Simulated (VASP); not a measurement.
Runs of VASP 6.6.1 on CsCl. The structure is that of space group Fm-3m (No. 225), or close to it. The cells are those of the table. 

```csv
cell,gap on the mesh (eV),pressure (GPa)
"a = 5.361 Å, angles 60.0°, 2 atoms",4.21,-2.0
"a = 4.765 Å, angles 60.0°, 2 atoms",5.00,1.3
"a = 4.866, b = 4.866, c = 4.765 Å, angles 60.7, 60.7, 58.6°, 2 atoms",4.87,0.6
"a = 4.667, b = 4.667, c = 4.567 Å, angles 60.7, 60.7, 58.6°, 2 atoms",4.81,(a)
"a = 4.567 Å, angles 60.0°, 2 atoms",4.72,5.0
"a = 5.162 Å, angles 60.0°, 2 atoms",4.48,(b)
```

Alike in all rows: task single point; level PBEsol; potentials or basis VASP PAW PBE potentials, release 64 (Cs_sv, Cl); no spin polarisation; k mesh 6 × 6 × 6; cutoff (eV) 500; smearing gaussian 0.05 eV.

Problem. Estimate the missing entries.

Solution. (a) 3.7; (b) -1.6.

Caveats: the PAW data sets were made with another functional, which shifts forces and pressure a little; spin-orbit coupling is left out, which moves the levels of the heavy elements.

A k mesh can miss the band edges, and the runs leave out spin-orbit coupling on Cs.

Timing: 6 timed runs behind this (PBEsol single point; inputs of 2 atoms) needed 30 to 61 s of wall time each (median 50 s), on one MPI rank of Intel Xeon 8259CL. Launch command: `mpirun -np 1 vasp_std > vasp.out`. The hosts were shared with other jobs.
